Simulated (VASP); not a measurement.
MgSe, 2 atoms in the cell. Symmetry: R3m, No. 160, trigonal system. Conventional cell: a = 4.163 Å, b = 4.163 Å, c = 10.379 Å, α = 90.00°, β = 90.00°, γ = 120.00°. Within 3.4 Å of Mg (site symmetry 3m) lie 4 Se at 2.56 to 2.57 Å. Se (site symmetry 3m) has 4 Mg at 2.56 to 2.57 Å within 3.4 Å. 

* Program: VASP 6.6.1
* Task: G0W0 quasiparticle levels
* Functional: PBE
* Potentials or basis: VASP PAW PBE potentials, release 64 (Mg_GW, Se_GW)
* Cutoff: 500 eV
* k mesh: 4 × 4 × 4
* Occupations: gaussian, width 0.01 eV
* Spin: no spin polarisation
* Dipole correction: no
* GW scheme: G0W0
* GW iterations: 1
* Cutoff of the response function: 150
* Frequency points: 96
* Empty bands: 216
* Further INCAR settings: ALGO = EVGW0; EDIFF = 1e-08; NBANDS = 220

Potentials or basis: VASP PAW PBE potentials, release 64 (Mg_GW, Se_GW).

Command:

```sh
$ cat potpaw_PBE.64/Mg_GW/POTCAR potpaw_PBE.64/Se_GW/POTCAR > POTCAR
$ cp INCAR.step1 INCAR
$ mpirun -np 1 vasp_std > vasp.out
$ cp INCAR.step2 INCAR
$ mpirun -np 1 vasp_std > vasp.out
$ cp INCAR.step3 INCAR
$ mpirun -np 1 vasp_std > vasp.out
```

Hardware: 1 thread of Intel(R) Xeon(R) Platinum 8375C CPU @ 2.90GHz (Ice Lake), with other jobs on the host.

Q: Estimate the wall time of this run.

A: It took 8.2 min on 1 thread of Intel(R) Xeon(R) Platinum 8375C CPU @ 2.90GHz (Ice Lake), with other jobs on the host, peak memory 0.66 GiB. Counts: k points 13.
